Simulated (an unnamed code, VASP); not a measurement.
**Ca4Pt: VASP beside the unnamed code**

Contents of INCAR:

```
  PREC = Accurate
  ENCUT = 520
  EDIFF = 1E-6
  ISMEAR = 0
  SIGMA = 0.1
  LREAL = False
  LASPH = True
  NELM = 60
  ALGO = Fast
  ISIF = 2
  LWAVE = False
  LCHARG = False
  GGA = PE
  NBANDS = 33
```

KPOINTS

```
regular mesh
0
Gamma
  8 8 8
```

The input POSCAR:

```
Ca4Pt
1.0
    5.6112975533      0.0000000000      0.0000000000
    0.0000000000      5.6112975533      0.0000000000
    0.0000000000      0.0000000000      5.6112975533
Ca Pt
4 1
Direct
    0.0000000000      0.5000000000      0.5000000000
    0.5000000000      0.0000000000      0.5000000000
    0.5000000000      0.5000000000      0.0000000000
    0.0000000000      0.0000000000      0.0000000000
    0.5000000000      0.5000000000      0.5000000000
```

Input for the unnamed code:

```yaml
crystal:
  lattice:
    - [5.6112975533, 0.0, 0.0]
    - [0.0, 5.6112975533, 0.0]
    - [0.0, 0.0, 5.6112975533]
  atoms:
    - { symbol: Ca, position: [0.0, 0.5, 0.5] }
    - { symbol: Ca, position: [0.5, 0.0, 0.5] }
    - { symbol: Ca, position: [0.5, 0.5, 0.0] }
    - { symbol: Ca, position: [0.0, 0.0, 0.0] }
    - { symbol: Pt, position: [0.5, 0.5, 0.5] }
basis:
  ecutwfc: 420
kpoints:
  mp_grid: { grid: [8, 8, 8] }
hamiltonian:
  xc: pbe
scf:
  occupations: { method: gaussian, width: 0.1 }
output:
  forces: true
  stress: true
  eigenvalues: true
```

Alike in both runs: task single point; functional PBE; k mesh 8 × 8 × 8; occupations gaussian, width 0.1 eV; no spin polarisation.

|  | VASP | unnamed code |
| --- | --- | --- |
| version | VASP 6.6.1 | unnamed code |
| potentials or method | VASP PAW PBE potentials, release 64 (Ca_sv, Pt) | scalar-relativistic, plane waves, PAW |
| plane-wave cutoff (eV) | 520 | 420 |
| valence electrons in the cell | 50 | 58 |

```csv
,VASP,unnamed code,unnamed code less VASP
gap on the k mesh at the Fermi level (eV),none,none,-
pressure (GPa),1.0,1.0,-0.03
```

A gap of «none» marks a metal or a gap that the smearing closes. VASP's potentials hold 50 valence electrons a cell and the unnamed code's 58, so a difference there can come from the potentials and not from the codes.

Neither program's run includes spin-orbit coupling.

Cost of the runs:

- unnamed code: 4.8 s of wall time on 1 thread of an AMD EPYC 9R14 (Zen 4), started by `dft run input.yaml --threads 1 --pin off --max-ram 2048MiB --backend cpu --events-out ev --progress --plain --runs-dir out`.

Each time is that of a single run on a host shared with other jobs, which can slow it. A time includes anything else that the run computed. The unnamed code was a development build.
